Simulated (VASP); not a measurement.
Runs of VASP 6.6.1 on YN. The structure is hexagonal, space group P6_3/mmc (No. 194). Conventional cell: a = 4.019 Å, b = 4.019 Å, c = 4.904 Å, α = 90.00°, β = 90.00°, γ = 120.00°. Y (site symmetry -6m2) has 5 N at 2.32 to 2.45 Å within 3.1 Å. Within 3.1 Å of N (site symmetry -6m2) lie 5 Y at 2.32 to 2.45 Å. 

```tsv
k mesh	smearing	gap on the mesh (eV)	pressure (GPa)
6 × 6 × 4	methfessel-paxton 0.05 eV	0.72	0.7
3 × 3 × 3	gaussian 0.01 eV	0.72	0.5
6 × 6 × 4	gaussian 0.001 eV	0.72	0.7
6 × 6 × 4	gaussian 0.5 eV	0.72	0.6
6 × 6 × 4	gaussian 0.01 eV	0.72	0.7
8 × 8 × 1	gaussian 0.01 eV	0.57	(a)
```

Alike in all rows: task single point; level PBE; potentials or basis VASP PAW PBE potentials, release 64 (Y_sv, N); no spin polarisation; cell as given; cutoff (eV) 600.

Question: Fill in the values left out.

Answer: (a) 11.5.

Caveats: some runs use coarse meshes; semilocal functionals underestimate gaps, and a narrow one can read as zero; so wide a smearing shifts energies and pressures (at least some runs).

A k mesh can miss the band edges, and the runs leave out spin-orbit coupling on Y.

Timing: 6 timed runs behind this (PBE single point; inputs of 4 atoms) took 17 to 57 s of wall time each (median 51 s), on one MPI rank of Intel Xeon Platinum 8259CL (Skylake/Cascade Lake). Launch command: `mpirun -np 1 vasp_std > vasp.out`. The hosts were shared with other jobs, which can slow a run.
